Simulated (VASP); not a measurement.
# NiSO in VASP: settings compared, part 2 of 2

VASP 6.6.1.

### Step 4. Single point, r2SCAN

POSCAR reads:

```
NiSO
1.0
    3.4144196443      0.0000000000      0.0000000000
   -1.7072098221      2.9569741511      0.0000000000
    0.0000000000      0.0000000000     29.0965856008
Ni O S
1 1 1
Direct
    0.3333333333      0.6666666667      0.3093971110
    0.6666666667      0.3333333333      0.3383744802
    0.6666666667      0.3333333333      0.2801723390
```

INCAR.step1 reads:

```
PREC = Accurate
ENCUT = 520
ISMEAR = 0
SIGMA = 0.01
LREAL = F
LASPH = T
NELM = 60
LDIPOL = T
IDIPOL = 3
DIPOL = 0.5 0.5 0.309
NBANDS = 18
GGA = PE
ALGO = Normal
EDIFF = 1E-4
LWAVE = T
LCHARG = F
```

INCAR.step2 reads:

```
PREC = Accurate
ENCUT = 520
EDIFF = 1E-6
ISMEAR = 0
SIGMA = 0.01
LREAL = F
LASPH = T
NELM = 60
ALGO = Normal
ISIF = 2
LWAVE = F
LCHARG = F
LDIPOL = T
IDIPOL = 3
DIPOL = 0.5 0.5 0.309
METAGGA = R2SCAN
LMIXTAU = T
NBANDS = 18
ISTART = 1
```

KPOINTS reads:

```
regular mesh
0
Gamma
  12 12 1
```

Potentials or basis: VASP PAW PBE potentials, release 64 (Ni, O, S).

Started as:

```sh
cat potpaw_PBE.64/Ni/POTCAR potpaw_PBE.64/O/POTCAR potpaw_PBE.64/S/POTCAR > POTCAR
cp INCAR.step1 INCAR
mpirun -np 1 vasp_std > vasp.out
cp INCAR.step2 INCAR
mpirun -np 1 vasp_std > vasp.out
```

OUTCAR:

```text
PREC = Accurate
   ENCUT = 520
   EDIFF = 1E-6
   ISMEAR = 0
   LREAL = F
   LASPH = T
   NELM = 60
   ISIF = 2
   METAGGA = R2SCAN
   ISTART = 1

 ion  position               nearest neighbor table
   1  0.333  0.667  0.309-   2 2.14   2 2.14   2 2.14   3 2.15   3 2.15   3 2.15
   2  0.667  0.333  0.338-   3 1.69   1 2.14   1 2.14   1 2.14
   3  0.667  0.333  0.280-   2 1.69   1 2.15   1 2.15   1 2.15

  LATTYP: Found a hexagonal cell.
 ALAT       =     3.4144196443
 C/A-ratio  =     8.5216782446

  Lattice vectors:

[... 589 lines left out ...]
  --------------------------------------------------------------------------------------
  -------------------------------------------------------------------------------------
  Total        0.0618316      0.0618316     -0.0675330      0.0000000     -0.0000000     -0.0000000
  in kB        0.3372213      0.3372213     -0.3683157      0.0000000     -0.0000000     -0.0000000
  external PRESSURE =       0.1020423 kB  Pullay stress =       0.0000000 kB

 VOLUME and BASIS-vectors are now :
 -----------------------------------------------------------------------------
  energy-cutoff  :      520.00
  volume of cell :      293.77
      direct lattice vectors                 reciprocal lattice vectors
     3.414419644  0.000000000  0.000000000     0.292875541  0.169091772  0.000000000
    -1.707209822  2.956974151  0.000000000     0.000000000  0.338183545  0.000000000
     0.000000000  0.000000000 29.096585601     0.000000000  0.000000000  0.034368294

 POSITION                                       TOTAL-FORCE (eV/Angst)
 -----------------------------------------------------------------------------------
     -0.00000      1.97132      9.00240        -0.000000      0.000000      0.001760
      1.70721      0.98566      9.84554         0.000000     -0.000000     -0.018675
      1.70721      0.98566      8.15206         0.000000     -0.000000      0.016915
 -----------------------------------------------------------------------------------
    total drift:                               -0.000014      0.000008     -0.000247

  FREE ENERGIE OF THE ION-ELECTRON SYSTEM (eV)
  ---------------------------------------------------
  free  energy   TOTEN  =       -26.3775838914 eV

  energy  without entropy=      -26.3775838914  energy(sigma->0) =      -26.37758389

 vacuum level on the upper side and lower side of the slab         2.287         0.559
```

OSZICAR.step1:

```text
N       E                     dE             d eps       ncg     rms          rms(c)
DAV:   1     0.178772286683E+03    0.17877E+03   -0.74877E+03   684   0.883E+02
DAV:   2     0.152948255737E+02   -0.16348E+03   -0.15362E+03   880   0.217E+02
DAV:   3    -0.163016937332E+02   -0.31597E+02   -0.30325E+02   948   0.101E+02
DAV:   4    -0.174671484729E+02   -0.11655E+01   -0.11613E+01   920   0.235E+01
DAV:   5    -0.174918436822E+02   -0.24695E-01   -0.24684E-01   946   0.345E+00    0.199E+01
DAV:   6    -0.218439689655E+02   -0.43521E+01   -0.59947E+01   804   0.121E+02    0.295E+01
DAV:   7    -0.158105845726E+02    0.60334E+01   -0.10502E+01   878   0.795E+01    0.123E+01
DAV:   8    -0.155508744552E+02    0.25971E+00   -0.12331E+01  1032   0.636E+01    0.818E+00
DAV:   9    -0.149831591188E+02    0.56772E+00   -0.39116E+00   922   0.243E+01    0.212E+00
DAV:  10    -0.149686718628E+02    0.14487E-01   -0.14524E-01   940   0.308E+00    0.976E-01
DAV:  11    -0.149655302754E+02    0.31416E-02   -0.28373E-02   938   0.117E+00    0.397E-01
DAV:  12    -0.149647314236E+02    0.79885E-03   -0.32582E-03   954   0.381E-01    0.126E-01
DAV:  13    -0.149644573820E+02    0.27404E-03   -0.66673E-04   960   0.279E-01    0.766E-02
DAV:  14    -0.149642892955E+02    0.16809E-03   -0.37861E-04   748   0.233E-01    0.418E-02
DAV:  15    -0.149644023044E+02   -0.11301E-03   -0.14248E-04   660   0.914E-02    0.291E-02
DAV:  16    -0.149644920176E+02   -0.89713E-04   -0.11793E-04   672   0.841E-02
   1 F= -.14964492E+02 E0= -.14964492E+02  d E =-.423287E-15
```

It took 5.9 min on 1 thread of Oxide Virtual Turin-like, shared host; peak memory 0.48 GiB.

Results:

| Item | Value |
| --- | --- |
| Free energy | -26.3776 eV |
| Largest force | 0.019 eV/Å |
| Band gap on the k mesh | 0.29 eV (least direct gap 0.77 eV) |

Forces on the atoms (eV/Å):
```
Ni   0.000  0.000  0.002
O    0.000  0.000 -0.019
S    0.000  0.000  0.017
```

Levels at points of the mesh, in eV from the valence-band top:
```csv
k point,band 7,band 8,band 9,band 10,band 11,band 12,band 13,band 14,band 15,band 16
"(0.00, 0.00, 0.00)",-3.65,-2.16,-1.10,-1.10,0.00,0.80,0.80,3.31,3.94,4.50
"(0.50, 0.00, 0.00)",-4.35,-2.54,-2.41,-1.90,-1.46,0.64,2.13,5.33,6.43,7.91
```

Caveat: the PAW data sets were made with another functional, which shifts forces and pressure a little; the run has no spin polarisation. Spin polarisation is off, so any magnetic state and its effect on volume and gap are missing.

### Step 5. Single point, r2SCAN (strain +2.0%)

POSCAR reads:

```
NiSO
1.0
    3.4827080371      0.0000000000      0.0000000000
   -1.7413540185      3.0161136341      0.0000000000
    0.0000000000      0.0000000000     29.0965856008
Ni O S
1 1 1
Direct
    0.3333333333      0.6666666667      0.3089145960
    0.6666666667      0.3333333333      0.3382110652
    0.6666666667      0.3333333333      0.2808182690
```

INCAR.step1, as its differences from that of step 4:

```diff
@@ -6,3 +6,3 @@
 LASPH = T
-NELM = 60
+NELM = 100
 LDIPOL = T
```

INCAR.step2, as its differences from that of step 4:

```diff
@@ -7,3 +7,3 @@
 LASPH = T
-NELM = 60
+NELM = 100
 ALGO = Normal
```

KPOINTS is that of step 4.

Potentials or basis: VASP PAW PBE potentials, release 64 (Ni, O, S).

Started as:

```sh
cat potpaw_PBE.64/Ni/POTCAR potpaw_PBE.64/O/POTCAR potpaw_PBE.64/S/POTCAR > POTCAR
cp INCAR.step1 INCAR
mpirun -np 1 vasp_std > vasp.out
cp INCAR.step2 INCAR
mpirun -np 1 vasp_std > vasp.out
```

OUTCAR:

```text
PREC = Accurate
   ENCUT = 520
   EDIFF = 1E-6
   ISMEAR = 0
   LREAL = F
   LASPH = T
   NELM = 100
   ISIF = 2
   METAGGA = R2SCAN
   ISTART = 1

 ion  position               nearest neighbor table
   1  0.333  0.667  0.309-   3 2.17   3 2.17   3 2.17   2 2.18   2 2.18   2 2.18
   2  0.667  0.333  0.338-   3 1.67   1 2.18   1 2.18   1 2.18
   3  0.667  0.333  0.281-   2 1.67   1 2.17   1 2.17   1 2.17

  LATTYP: Found a hexagonal cell.
 ALAT       =     3.4827080371
 C/A-ratio  =     8.3545865145

  Lattice vectors:

[... 589 lines left out ...]
  --------------------------------------------------------------------------------------
  -------------------------------------------------------------------------------------
  Total       -0.9273332     -0.9273332     -0.0539930     -0.0000000      0.0000000     -0.0000000
  in kB       -4.8611564     -4.8611564     -0.2830355     -0.0000000      0.0000000     -0.0000000
  external PRESSURE =      -3.3351161 kB  Pullay stress =       0.0000000 kB

 VOLUME and BASIS-vectors are now :
 -----------------------------------------------------------------------------
  energy-cutoff  :      520.00
  volume of cell :      305.64
      direct lattice vectors                 reciprocal lattice vectors
     3.482708037  0.000000000  0.000000000     0.287132883  0.165776247  0.000000000
    -1.741354019  3.016113634  0.000000000     0.000000000  0.331552495  0.000000000
     0.000000000  0.000000000 29.096585601     0.000000000  0.000000000  0.034368294

 POSITION                                       TOTAL-FORCE (eV/Angst)
 -----------------------------------------------------------------------------------
     -0.00000      2.01074      8.98836         0.000000      0.000000     -0.001890
      1.74135      1.00537      9.84079        -0.000000     -0.000000     -0.012760
      1.74135      1.00537      8.17085        -0.000000     -0.000000      0.014650
 -----------------------------------------------------------------------------------
    total drift:                               -0.000011      0.000007     -0.004289

  FREE ENERGIE OF THE ION-ELECTRON SYSTEM (eV)
  ---------------------------------------------------
  free  energy   TOTEN  =       -26.3624000609 eV

  energy  without entropy=      -26.3624000609  energy(sigma->0) =      -26.36240006

 vacuum level on the upper side and lower side of the slab         2.249         0.566
```

OSZICAR.step1:

```text
N       E                     dE             d eps       ncg     rms          rms(c)
DAV:   1     0.174002743991E+03    0.17400E+03   -0.72694E+03   684   0.870E+02
DAV:   2     0.140167204503E+02   -0.15999E+03   -0.15241E+03   904   0.216E+02
DAV:   3    -0.162807598514E+02   -0.30297E+02   -0.29347E+02   878   0.978E+01
[... 11 lines left out ...]
DAV:  15    -0.149788872034E+02   -0.11571E-03   -0.11564E-04   650   0.819E-02    0.275E-02
DAV:  16    -0.149789940442E+02   -0.10684E-03   -0.10084E-04   660   0.659E-02    0.202E-02
DAV:  17    -0.149791095252E+02   -0.11548E-03   -0.19365E-05   658   0.481E-02    0.110E-02
DAV:  18    -0.149792181689E+02   -0.10864E-03   -0.16130E-05   644   0.261E-02    0.439E-03
DAV:  19    -0.149792430637E+02   -0.24895E-04   -0.23167E-06   720   0.105E-02
   1 F= -.14979243E+02 E0= -.14979243E+02  d E =-.847406E-51
```

It took 17 min on 1 thread of Oxide Virtual Turin-like, shared host; peak memory 0.48 GiB.

What came out:

```
Free energy            : -26.3624 eV
Largest force          : 0.015 eV/Å
Band gap on the k mesh : 0.13 eV (least direct gap 0.63 eV)
```

Forces in eV/Å, atoms in the order of the input:
```
Ni   0.000  0.000 -0.002
O    0.000  0.000 -0.013
S    0.000  0.000  0.015
```

Caveat: the cell differs from its parent crystal (strain +2.0%); the PAW data sets were made with another functional, which shifts forces and pressure a little; the run has no spin polarisation. Spin polarisation is off, so any magnetic state and its effect on volume and gap are missing.

### Step 6. Single point, PBE (uniaxial y strain -1.0%)

INCAR reads:

```
ALGO     = Normal         # electronic algorithm
DIPOL    = 0.5 0.5 0.309
EDIFF    = 1E-6           # SCF threshold, eV
ENCUT    = 520            # plane-wave cutoff, eV
GGA      = PE             # functional
IDIPOL   = 3            
ISIF     = 2              # what is computed and relaxed
ISMEAR   = -1             # smearing method
LASPH    = True           # aspherical terms in the spheres
LCHARG   = False          # write CHGCAR
LDIPOL   = True         
LREAL    = False          # projectors in reciprocal space
LWAVE    = False          # write WAVECAR
NBANDS   = 18             # bands
NELM     = 60             # most SCF steps
PREC     = Accurate       # precision mode
SIGMA    = 0.02           # smearing width, eV
```

KPOINTS reads:

```
k-points
0
Gamma
  12 12 1
```

POSCAR reads:

```
NiSO
1.0
    3.4144196443      0.0000000000      0.0000000000
   -1.7072098221      2.9274044096      0.0000000000
    0.0000000000      0.0000000000     29.0965856008
Ni O S
1 1 1
Direct
    0.3313099497      0.6626198994      0.3095032355
    0.6690470265      0.3380940531      0.3384413761
    0.6663096904      0.3326193809      0.2799993186
```

Potentials or basis: VASP PAW PBE potentials, release 64 (Ni, O, S).

Started as:

```sh
cat potpaw_PBE.64/Ni/POTCAR potpaw_PBE.64/O/POTCAR potpaw_PBE.64/S/POTCAR > POTCAR
mpirun -np 1 vasp_std > vasp.out
```

Wall time 12 min (1 thread of Oxide Virtual Turin-like, shared host); peak memory 0.53 GiB.

It converged, with:

* Free energy: -14.9548 eV
* Largest force: 0.391 eV/Å
* Band gap on the k mesh: 0.44 eV (least direct gap 0.81 eV)

Forces in eV/Å, atoms in the order of the input:
```
Ni   0.000  0.004 -0.031
O    0.000 -0.003  0.391
S    0.000 -0.001 -0.360
```

Levels at points of the mesh, in eV from the valence-band top:
| k point | band 9 | band 10 | band 11 | band 12 | band 13 | band 14 |
| --- | --- | --- | --- | --- | --- | --- |
| (0.00, 0.00, 0.00) | -0.79 | -0.78 | 0.00 | 0.95 | 0.95 | 3.09 |
| (0.50, 0.00, 0.00) | -2.15 | -1.60 | -1.31 | 0.78 | 2.07 | 5.19 |
| (0.00, 0.50, 0.00) | -2.10 | -1.58 | -1.28 | 0.80 | 2.07 | 5.07 |

Caveat: the cell differs from its parent crystal (uniaxial y strain -1.0%); the run has no spin polarisation.

### Step 7. Single point, r2SCAN (uniaxial y strain -1.0%)

POSCAR is that of step 6.

INCAR.step1 reads:

```
SYSTEM = NiSO
  PREC = Accurate
  ENCUT = 520
  ISMEAR = 0
  SIGMA = 0.01
  LREAL = .FALSE.
  LASPH = .TRUE.
  NELM = 100
  LDIPOL = .TRUE.
  IDIPOL = 3
  DIPOL = 0.5 0.5 0.309
  NBANDS = 18
  GGA = PE
  ALGO = Normal
  EDIFF = 1E-4
  LWAVE = .TRUE.
  LCHARG = .FALSE.
```

INCAR.step2 reads:

```
SYSTEM = NiSO
  PREC = Accurate
  ENCUT = 520
  EDIFF = 1E-6
  ISMEAR = 0
  SIGMA = 0.01
  LREAL = .FALSE.
  LASPH = .TRUE.
  NELM = 100
  ALGO = Normal
  ISIF = 2
  LWAVE = .FALSE.
  LCHARG = .FALSE.
  LDIPOL = .TRUE.
  IDIPOL = 3
  DIPOL = 0.5 0.5 0.309
  METAGGA = R2SCAN
  LMIXTAU = .TRUE.
  NBANDS = 18
  ISTART = 1
```

KPOINTS reads:

```
Automatic mesh
0
G
  12 12 1
  0 0 0
```

Started as:

```sh
cat potpaw_PBE.64/Ni/POTCAR potpaw_PBE.64/O/POTCAR potpaw_PBE.64/S/POTCAR > POTCAR
cp INCAR.step1 INCAR
mpirun -np 1 vasp_std > vasp.out
cp INCAR.step2 INCAR
mpirun -np 1 vasp_std > vasp.out
```

Run time: 40 min. Hardware: 1 thread of Oxide Virtual Turin-like, shared host; peak memory 0.58 GiB.

It converged, with:

| Quantity | Value |
| --- | --- |
| Free energy | -26.3749 eV |
| Largest force | 0.019 eV/Å |
| Band gap on the k mesh | 0.33 eV (least direct gap 0.79 eV) |

Forces on the atoms (eV/Å):
```
Ni   0.000  0.004  0.005
O    0.000 -0.002 -0.019
S    0.000 -0.002  0.014
```

Levels at points of the mesh, in eV from the valence-band top:
| k point | band 7 | band 8 | band 9 | band 10 | band 11 | band 12 | band 13 | band 14 | band 15 | band 16 |
| --- | --- | --- | --- | --- | --- | --- | --- | --- | --- | --- |
| (0.00, 0.00, 0.00) | -3.61 | -2.12 | -1.06 | -1.06 | 0.00 | 0.84 | 0.85 | 3.39 | 3.98 | 4.58 |
| (0.50, 0.00, 0.00) | -4.34 | -2.55 | -2.41 | -1.88 | -1.46 | 0.69 | 2.14 | 5.43 | 6.46 | 8.02 |
| (0.00, 0.50, 0.00) | -4.42 | -2.53 | -2.36 | -1.86 | -1.44 | 0.71 | 2.14 | 5.31 | 6.49 | 8.08 |

Caveat: the cell differs from its parent crystal (uniaxial y strain -1.0%); the PAW data sets were made with another functional, which shifts forces and pressure a little; the run has no spin polarisation. Spin polarisation is off, so any magnetic state and its effect on volume and gap are missing.

### Step 8. The runs side by side

```tsv
level	cell	smearing	gap on the mesh (eV)	largest force (eV/Å)
PBE	a = 3.414, b = 3.414, c = 29.097 Å, angles 90.0, 90.0, 120.0°, 3 atoms, atomic positions A	fermi-dirac 0.02 eV	0.41	0.40
PBE	a = 3.483, b = 3.483, c = 29.097 Å, angles 90.0, 90.0, 120.0°, 3 atoms, atomic positions B	fermi-dirac 0.02 eV	0.27	0.40
r2SCAN	a = 3.414, b = 3.414, c = 29.097 Å, angles 90.0, 90.0, 120.0°, 3 atoms, atomic positions A	gaussian 0.01 eV	0.29	0.02
r2SCAN	a = 3.483, b = 3.483, c = 29.097 Å, angles 90.0, 90.0, 120.0°, 3 atoms, atomic positions B	gaussian 0.01 eV	0.13	0.01
PBE	a = 3.414, b = 3.389, c = 29.097 Å, angles 90.0, 90.0, 120.2°, 3 atoms, atomic positions C	fermi-dirac 0.02 eV	0.44	0.39
r2SCAN	a = 3.414, b = 3.389, c = 29.097 Å, angles 90.0, 90.0, 120.2°, 3 atoms, atomic positions C	gaussian 0.01 eV	0.33	0.02
```

Alike in all rows: task single point; potentials or basis VASP PAW PBE potentials, release 64 (Ni, O, S); no spin polarisation; k mesh 12 × 12 × 1; cutoff (eV) 520.

Caveats: the run has no spin polarisation; the PAW data sets were made with another functional, which shifts forces and pressure a little (at least some runs).

Absolute energies hang on the potentials; compare differences alone.
